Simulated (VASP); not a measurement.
Crystal: Nb3Sn.

```xyz
4
Lattice="-2.0225 2.0225 4.5177 2.0225 -2.0225 4.5177 2.0225 2.0225 -4.5177" Properties=species:S:1:pos:R:3 pbc="T T T"
Nb    0.0000    0.0000    4.5177
Nb    2.0225    0.0000    2.2589
Nb    0.0000    2.0225    2.2589
Sn    0.0000    0.0000    0.0000
```

* Program: VASP 6.6.1
* Task: relaxation of cell and atoms
* Functional: PBE
* Potentials or basis: VASP PAW PBE potentials, release 64 (Nb_sv, Sn_d)
* Cutoff: 600 eV
* k mesh: 6 × 6 × 6
* Occupations: gaussian, width 0.1 eV
* Spin: no spin polarisation

At the start: pressure 4.6 GPa; volume 18.48 Å³/atom.

Q: Where does the relaxation end?

A: Over 6 steps the energy falls by 8.8 meV/atom and the volume is 18.98 Å³/atom (+2.7 %); space group I4/mmm (No. 139, to 0.1 Å) before and after.

Step by step:
```csv
step,energy change (eV),largest force (eV/Å),pressure (GPa),volume (Å³)
1,0.0000,0.0000,4.64,73.92
2,0.0550,0.0000,-7.10,79.79
3,-0.0312,0.0000,-0.16,76.06
4,-0.0318,0.0000,-0.10,76.02
5,-0.0343,0.0000,-0.04,75.98
6,-0.0353,0.0000,0.02,75.94
```

Final structure:
```cif
data_structure
_symmetry_space_group_name_H-M 'P 1'
_symmetry_Int_Tables_number 1
_cell_length_a 5.4310
_cell_length_b 5.4310
_cell_length_c 5.4310
_cell_angle_alpha 136.122
_cell_angle_beta 136.122
_cell_angle_gamma 63.791
_cell_volume 75.94
loop_
_atom_site_label
_atom_site_type_symbol
_atom_site_fract_x
_atom_site_fract_y
_atom_site_fract_z
_atom_site_occupancy
Nb1 Nb 0.50000 0.50000 0.00000 1
Nb2 Nb 0.25000 0.75000 0.50000 1
Nb3 Nb 0.75000 0.25000 0.50000 1
Sn1 Sn 0.00000 0.00000 0.00000 1
```

The PBE cell relaxation behind this (4 atoms in its input) took 55 min on one MPI rank of Intel Xeon Platinum 8259CL (Skylake/Cascade Lake). Launch command: `mpirun -np 1 vasp_std > vasp.out`. The host was shared with other jobs.
